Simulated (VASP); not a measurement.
## Mg4WSe2 (an interface model): single point with PBEsol+D4

The system is Mg4WSe2 (an interface model).

```xyz
7
Lattice="3.2499 0.0000 0.0000 -1.6250 2.8145 0.0000 0.0000 0.0000 27.9651" Properties=species:S:1:pos:R:3 pbc="T T T"
Mg    0.0000    1.8763    7.0000
Mg    1.6250    0.9382    9.5508
Mg    0.0000    1.8763   12.0844
Mg    1.6250    0.9382   14.6224
Se    1.6250    0.9382   17.4341
Se    1.6250    0.9382   20.8041
W    -1.6250    2.8145   19.1253
```

```yaml
Program: VASP 6.6.1
Task: single point
Functional: PBEsol
Dispersion: D4
Potentials_or_basis: VASP PAW PBE potentials, release 64 (Mg, Se, W_sv)
Cutoff: 520 eV
k_mesh: 12 × 12 × 1
Occupations: methfessel-paxton, width 0.1 eV
Spin: no spin polarisation
```

| Property | Result |
| --- | --- |
| Largest force | 0.061 eV/Å |
| Band gap on the k mesh | zero (bands 17 and 18 overlap by 0.40 eV) |
| Dispersion energy per atom | -0.144 eV |

Forces in eV/Å, atoms in the order of the input:
```
Mg   0.000  0.000  0.003
Mg   0.000  0.000  0.007
Mg   0.000  0.000 -0.003
Mg   0.000  0.000 -0.004
Se   0.000  0.000 -0.061
Se   0.000  0.000  0.060
W    0.000  0.000 -0.002
```

Levels at points of the mesh, in eV from the Fermi level:
```
           k point  band 14  band 15  band 16  band 17  band 18  band 19  band 20  band 21
(0.00, 0.00, 0.00)    -2.41    -2.41    -2.33    -1.72    -0.06     1.71     1.71     1.98
(0.50, 0.00, 0.00)    -1.92    -1.90    -1.22    -1.11     0.12     0.42     1.34     1.35
```

It took 6.3 min on 1 thread of Intel Xeon 8481C, with other jobs on the host, peak memory 0.43 GiB.

Caveat: the PAW data sets were made with another functional, which shifts forces and pressure a little; spin-orbit coupling is left out, which moves the levels of the heavy elements.
